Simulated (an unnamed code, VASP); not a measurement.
BiN3: VASP beside the unnamed code

```
Bi N
1.0
     0.00000    2.81547    2.81547
     2.81547    0.00000    2.81547
     2.81547    2.81547    0.00000
Bi N
1 3
Direct
  0.00000 0.00000 0.00000
  0.50000 0.50000 0.50000
  0.25000 0.25000 0.25000
  0.75000 0.75000 0.75000
```

Alike in both runs: functional r2SCAN; k mesh 6 × 6 × 6; no spin polarisation.

The unnamed code relaxed the structure, and its values are those at the end. VASP's run is a single point on that final structure, the one shown.

```csv
,VASP,unnamed code
version,VASP 6.6.1,unnamed code
potentials or method,"VASP PAW PBE potentials, release 64 (Bi_d, N), cutoff 660 eV",PAW plane waves
occupations,"fermi-dirac, width 0.1 eV",fermi-dirac
valence electrons in the cell,30,30
```

|  | VASP | unnamed code | unnamed code less VASP |
| --- | --- | --- | --- |
| gap on the k mesh at the Fermi level (eV) | none | none | - |
| pressure (GPa) | 0.6 | 0.0 | -0.61 |

VASP's potentials were made for PBE, not for r2SCAN. A gap of «none» marks a metal or a gap that the smearing closes.

Spin-orbit coupling is off throughout.

Time and hardware:

|  | VASP | unnamed code |
| --- | --- | --- |
| wall time | not given | 15 s |
| run on | 1 core | 1 thread |
| processor | Intel Xeon Platinum 8259CL (Skylake/Cascade Lake) | Intel Xeon Platinum 8259CL (Skylake/Cascade Lake) |
| launch command | `mpirun -np 1 vasp_std > vasp.out` | `dft run input.yaml --threads 1 --pin off --max-ram 2560MiB --backend cpu --events-out ev --progress --plain --runs-dir out` |

Each run was timed once on a shared host, so it is rough. The unnamed code's time covers its whole relaxation, of 5 steps. The unnamed code was a development build. These times show the scale of the cost.
